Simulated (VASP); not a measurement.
Here is a VASP 6.6.1 calculation.

File INCAR:

```
PREC = Accurate
ENCUT = 600
EDIFF = 1E-6
ISMEAR = 0
SIGMA = 0.2
LREAL = False
LASPH = True
NELM = 120
ALGO = Normal
ISIF = 2
LWAVE = False
LCHARG = False
GGA = PE
NBANDS = 30
GGA_COMPAT = False
```

Contents of KPOINTS:

```
regular mesh
0
Gamma
  5 5 3
```

Contents of POSCAR:

```
Y2F3
1.0
    3.8721306227      0.0000000000      0.0000000000
   -1.9360653114      3.3533634860      0.0000000000
    0.0000000000      0.0000000000      6.1118719941
Y F
2 3
Direct
    0.0000000000      0.0000000000      0.0000000000
    0.3333333333      0.6666666667      0.5000000000
    0.6666666667      0.3333333333      0.2900854173
    0.6666666667      0.3333333333      0.7099145827
    0.0000000000      0.0000000000      0.5000000000
```

Potentials or basis: VASP PAW PBE potentials, release 64 (Y_sv, F).

Run with:

```sh
$ cat potpaw_PBE.64/Y_sv/POTCAR potpaw_PBE.64/F/POTCAR > POTCAR
$ mpirun -np 1 vasp_std > vasp.out
```

Question: Estimate the band gap on the k mesh.

Answer: Zero (an odd number of electrons rules out a gap without spin polarisation).

Question: Predict the pressure.

Answer: 0.0 GPa.

Question: Predict the largest force.

Answer: 0.004 eV/Å.

Stress tensor (GPa, compression positive):
```
-0.13  0.00  0.00
 0.00 -0.13  0.00
 0.00  0.00  0.14
```

Caveat: the k points lie up to 0.37 Å⁻¹ apart, too coarse for converged energies and pressures of a metal; an odd number of electrons without spin polarisation forces a metal; a magnetic or distorted state may lie lower.

Time and hardware: the PBE single point behind this (5 atoms in its input) needed 27 s (wall time) on one MPI rank of Intel Xeon 8481C. The host was shared, so the time is rough.
